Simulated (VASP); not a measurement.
# Be (P6_3/mmc) in VASP: a series of runs, part 2 of 2

VASP 6.6.1.

## 3. Relaxation of cell and atoms, PBE+D3(BJ)

Input file INCAR:

```
SYSTEM = Be
ALGO = Normal
EDIFF = 1E-7
EDIFFG = -0.002
ENCUT = 600
GGA = PE
GGA_COMPAT = .FALSE.
IBRION = 2
ISIF = 3
ISMEAR = 0
IVDW = 12
LASPH = .TRUE.
LCHARG = .FALSE.
LREAL = .FALSE.
LWAVE = .FALSE.
NELM = 120
NELMIN = 4
NSW = 100
PREC = Accurate
SIGMA = 0.1
```

Input file KPOINTS:

```
k-points
0
G
  21 21 12
  0 0 0
```

Input file POSCAR:

```
Be
1.0
    2.2237038425      0.0000000000      0.0000000000
   -1.1118519213      1.9257840181      0.0000000000
    0.0000000000      0.0000000000      3.4736294977
Be
2
Direct
    0.3333333333      0.6666666667      0.2500000000
    0.6666666667      0.3333333333      0.7500000000
```

Potentials or basis: VASP PAW PBE potentials, release 64 (Be).

Launch:

```
cat potpaw_PBE.64/Be/POTCAR > POTCAR
mpirun -np 1 vasp_std > vasp.out
```

OUTCAR:

```text
SYSTEM = Be
   EDIFF = 1E-7
   EDIFFG = -0.002
   ENCUT = 600
   GGA = PE
   IBRION = 2
   ISIF = 3
   ISMEAR = 0
   IVDW = 12
   LASPH = .TRUE.
   LREAL = .FALSE.
   NELM = 120
   NELMIN = 4
   NSW = 100
   PREC = Accurate
 IVDW          = 12

 ion  position               nearest neighbor table
   1  0.333  0.667  0.250-   2 2.16   2 2.16   2 2.16   2 2.16   2 2.16   2 2.16
   2  0.667  0.333  0.750-   1 2.16   1 2.16   1 2.16   1 2.16   1 2.16   1 2.16

  LATTYP: Found a hexagonal cell.
 ALAT       =     2.2237038425
 C/A-ratio  =     1.5620917819

  Lattice vectors:

 A1 = (   2.2237038425,   0.0000000000,   0.0000000000)
 A2 = (  -1.1118519213,   1.9257840181,   0.0000000000)
 A3 = (   0.0000000000,   0.0000000000,   3.4736294977)

Analysis of symmetry for initial positions (statically):
=====================================================================
 Subroutine PRICEL returns:
 Original cell was already a primitive cell.

 Routine SETGRP: Setting up the symmetry group for a
 hexagonal supercell.

 Subroutine GETGRP returns: Found 24 space group operations
 (whereof 12 operations were pure point group operations)
 out of a pool of 24 trial point group operations.

The static configuration has the point symmetry D_3d.
 The point group associated with its full space group is D_6h.

Analysis of symmetry for dynamics (positions and initial velocities):
=====================================================================
 Subroutine PRICEL returns:
 Original cell was already a primitive cell.

 Routine SETGRP: Setting up the symmetry group for a
 hexagonal supercell.

 Subroutine GETGRP returns: Found 24 space group operations
 (whereof 12 operations were pure point group operations)
 out of a pool of 24 trial point group operations.

The dynamic configuration has the point symmetry D_3d.
 The point group associated with its full space group is D_6h.

 Subroutine INISYM returns: Found 24 space group operations
 (whereof 12 operations are pure point group operations),
 and found     1 'primitive' translations

----------------------------------------------------------------------------------------

                                     Primitive cell

[... 100 lines left out ...]
   PSTRESS=    0.0 pullay stress
   NELECT =       4.0000    total number of electrons
   NUPDOWN=      -1.0000    fix difference up-down
   EMIN   =  10.00;   EMAX   =-10.00  energy-range for DOS
   EFERMI =   0.00;   METHOD = LEGACY
   ISMEAR =     0;   SIGMA  =   0.10  broadening in eV -4-tet -1-fermi 0-gaus
   EFERMI_NEDOS =   21; number of points for ismear=-14 and -15
   IALGO  =     38    algorithm
   IMIX   =      4    mixing-type and parameters
     AMIX     =   0.40;   BMIX     =  1.00
     AMIX_MAG =   1.60;   BMIX_MAG =  1.00
  volume/ion in A,a.u.               =       7.44        50.19
  Fermi-wavevector in a.u.,A,eV,Ry     =   1.056669  1.996814 15.191566  1.116549
  Thomas-Fermi vector in A             =   2.191913
   LORBIT       =      0    0 simple, 1 ext, 2 COOP (PROOUT), +10 PAW based schemes
   GGA     = PE    functional components
   LHFCALC =     F    Hartree Fock is set to
   AEXX    =    0.0000 exact exchange contribution
   IVDW    =    12    specifies the selected vdW correction
   LEPSILON=     F    determine dielectric tensor
   LRPA    =     F    only Hartree local field effects (RPA)
 conjugate gradient relaxation of ions
 non-spin polarized calculation
 Gauss-broadening in eV      SIGMA  =   0.10
  energy-cutoff  :      600.00
  volume of cell :       14.88
 maximum number of plane-waves:       523
 NGX is ok and might be reduce to    18

--------------------------------------- Ionic step        1  -------------------------------------------

 number of electron       4.0000000 magnetization

 Free energy of the ion-electron system (eV)
  ---------------------------------------------------
  ext. energy  EPLUGINS =         0.00000000
  ---------------------------------------------------
  free energy    TOTEN  =        -7.50454962 eV

  energy without entropy =       -7.50304060  energy(sigma->0) =       -7.50379511

------------------------ aborting loop because EDIFF is reached ----------------------------------------

 Edisp (eV)   -0.75663

 E8    (eV) :    -0.2624
[... 111 lines left out ...]
--------------------------------------- Ionic step        4  -------------------------------------------

 number of electron       4.0000000 magnetization

 Free energy of the ion-electron system (eV)
  ---------------------------------------------------
  ext. energy  EPLUGINS =         0.00000000
  ---------------------------------------------------
  free energy    TOTEN  =        -7.50674601 eV

  energy without entropy =       -7.50533671  energy(sigma->0) =       -7.50604136

 E-fermi :   7.5782     XC(G=0): -10.8064

 val. band max:        7.5673472914   @ k =   0.3333   0.0476   0.0000
 cond. band min:       7.6112109189   @ k =   0.3333   0.2857   0.0833
 fundamental gap:      0.0438636274
 Fermi energy:         7.5782360511

 k-point     1 :       0.0000    0.0000    0.0000
  band No.  band energies     occupation
      1      -4.1548      2.00000
      2       2.8319      2.00000
      3       8.7881      0.00000
      4      24.3872      0.00000
      5      24.3872      0.00000
      6      27.3359      0.00000
[... 199 lines left out ...]
 k-point    24 :       0.1905    0.0952    0.0000
  band No.  band energies     occupation
      1      -2.2795      2.00000
      2       5.3209      2.00000
      3       9.0172      0.00000
      4      16.2005      0.00000
      5      18.6349      0.00000
      6      24.5638      0.00000

 [... further k-points ...]

------------------------ aborting loop because EDIFF is reached ----------------------------------------

 Edisp (eV)   -0.75618

 E8    (eV) :    -0.2622
[... 25 lines left out ...]
  FREE ENERGIE OF THE ION-ELECTRON SYSTEM (eV)
  ---------------------------------------------------
  free  energy   TOTEN  =        -8.2629228827 eV

  energy  without entropy=       -8.2615135791  energy(sigma->0) =       -8.26221823

 reached required accuracy - stopping structural energy minimisation
```

CONTCAR:

```text
Be
   1.00000000000000
     2.2153669188027543    0.0000000000002162    0.0000000000000000
    -1.1076834594510026    1.9185640303886429    0.0000000000000000
     0.0000000000000000    0.0000000000000000    3.5017939131762916
  Be
     2
Direct
     0.3333333332999970    0.6666666667000030    0.2500000000000000
     0.6666666667000030    0.3333333332999970    0.7500000000000000

  0.00000000E+00  0.00000000E+00  0.00000000E+00
  0.00000000E+00  0.00000000E+00  0.00000000E+00
```

It took 32 s on 1 thread of Intel Xeon Platinum 8375C at 2.90GHz (Ice Lake), shared host; peak memory 0.16 GiB.

Results:

* Free energy: -8.2629 eV
* Relaxed volume: 7.44 Å³/atom
* Relaxed cell: a = 2.215 Å, b = 2.215 Å, c = 3.502 Å, α = 90.00°, β = 90.00°, γ = 120.00°
* Space group after relaxing (to 0.1 Å): P6_3/mmc (No. 194)
* Energy gained by relaxing: 0.9 meV/atom
* Ionic steps: 4
* Pressure after relaxing: 0.0 GPa
* Band gap on the k mesh: zero (bands 2 and 3 overlap by 2.15 eV)
* Dispersion energy per atom: -0.378 eV

Step by step:
| step | energy change (eV) | largest force (eV/Å) | pressure (GPa) | volume (Å³) |
| --- | --- | --- | --- | --- |
| 1 | 0.0000 | 0.0000 | 0.22 | 14.88 |
| 2 | -0.0017 | 0.0000 | -0.12 | 14.90 |
| 3 | -0.0017 | 0.0000 | -0.15 | 14.90 |
| 4 | -0.0017 | 0.0000 | -0.01 | 14.88 |

Final structure:
```
Be
1.0
     2.21537    0.00000    0.00000
    -1.10768    1.91856    0.00000
     0.00000    0.00000    3.50179
Be
2
Direct
  0.33333 0.66667 0.25000
  0.66667 0.33333 0.75000
```

The gap in the log of VASP goes by the Fermi energy; the results here count the filled bands.